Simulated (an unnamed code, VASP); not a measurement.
**One calculation of GaSb, two programs**

The input INCAR:

```
  ALGO = Normal
  EDIFF = 1E-7
  EDIFFG = -0.04
  ENCUT = 600
  GGA = PE
  IBRION = 2
  ISIF = 3
  ISMEAR = 0
  LASPH = T
  LCHARG = F
  LREAL = F
  LWAVE = F
  NELM = 60
  NSW = 90
  PREC = Accurate
  SIGMA = 0.1
```

The input KPOINTS:

```
k-points
0
Gamma
  4 4 4
```

File POSCAR:

```
GaSb
1.0
   -4.0895228700      4.0895228700      4.0895228700
    4.0895228700     -4.0895228700      4.0895228700
    4.0895228700      4.0895228700     -4.0895228700
Ga Sb
4 4
Direct
    0.3171980400      0.3171980400      0.3171980400
    0.0000000000      0.0000000000      0.6828019600
    0.0000000000      0.6828019600      0.0000000000
    0.6828019600      0.0000000000      0.0000000000
    0.6828019600      0.6828019600      0.6828019600
    0.0000000000      0.0000000000      0.3171980400
    0.0000000000      0.3171980400      0.0000000000
    0.3171980400      0.0000000000      0.0000000000
```

Input for the unnamed code:

```yaml
crystal:
  lattice:
    - [-4.08952287, 4.08952287, 4.08952287]
    - [4.08952287, -4.08952287, 4.08952287]
    - [4.08952287, 4.08952287, -4.08952287]
  atoms:
    - { symbol: Ga, position: [0.31719804, 0.31719804, 0.31719804] }
    - { symbol: Ga, position: [0.0, 0.0, 0.68280196] }
    - { symbol: Ga, position: [0.0, 0.68280196, 0.0] }
    - { symbol: Ga, position: [0.68280196, 0.0, 0.0] }
    - { symbol: Sb, position: [0.68280196, 0.68280196, 0.68280196] }
    - { symbol: Sb, position: [0.0, 0.0, 0.31719804] }
    - { symbol: Sb, position: [0.0, 0.31719804, 0.0] }
    - { symbol: Sb, position: [0.31719804, 0.0, 0.0] }
basis:
  ecutwfc: 420
kpoints:
  mp_grid: { grid: [4, 4, 4] }
hamiltonian:
  xc: pbe
scf:
  occupations: { method: gaussian, width: 0.1 }
  lower_state_search: "off"
output:
  forces: true
  stress: true
  eigenvalues: true
relax:
  adjacent_minimum: "off"
  f_tol: 0.04
  max_steps: 70
  cell: { stress_tol: 0.4 }
```

Alike in both runs: task relaxation of cell and atoms; functional PBE; k mesh 4 × 4 × 4; occupations gaussian, width 0.1 eV; no spin polarisation.

|  | VASP | unnamed code |
| --- | --- | --- |
| version | VASP 6.6.1 | unnamed code |
| potentials or method | VASP PAW PBE potentials, release 64 (Ga_d, Sb) | scalar-relativistic, plane waves, PAW |
| plane-wave cutoff (eV) | 600 | 420 |
| valence electrons in the cell | 72 | 112 |

|  | VASP | unnamed code | unnamed code less VASP |
| --- | --- | --- | --- |
| gap on the k mesh at the Fermi level, each at its own relaxed structure (eV) | none | none | - |
| relaxed volume (Å³/atom) | 39.08 | 38.99 | -0.085 |
| relaxed length of the cell vector where the two differ most in proportion (Å) | 7.405 | 7.400 | -0.0054 |

A gap of «none» marks a metal or a gap that the smearing closes. VASP's potentials hold 72 valence electrons a cell and the unnamed code's 112, so a difference there can come from the potentials and not from the codes.

Spin-orbit coupling is off throughout.

Time and hardware:

- unnamed code: 75 s of wall time on 1 thread of an Arm Neoverse V2, started by `dft run input.yaml --threads 1 --pin off --max-ram 2560MiB --backend cpu --events-out ev --progress --plain --runs-dir out`.

Each time is that of a single run on a host shared with other jobs, which can slow it. The unnamed code's time covers its whole relaxation, of 6 steps. The unnamed code was a development build.
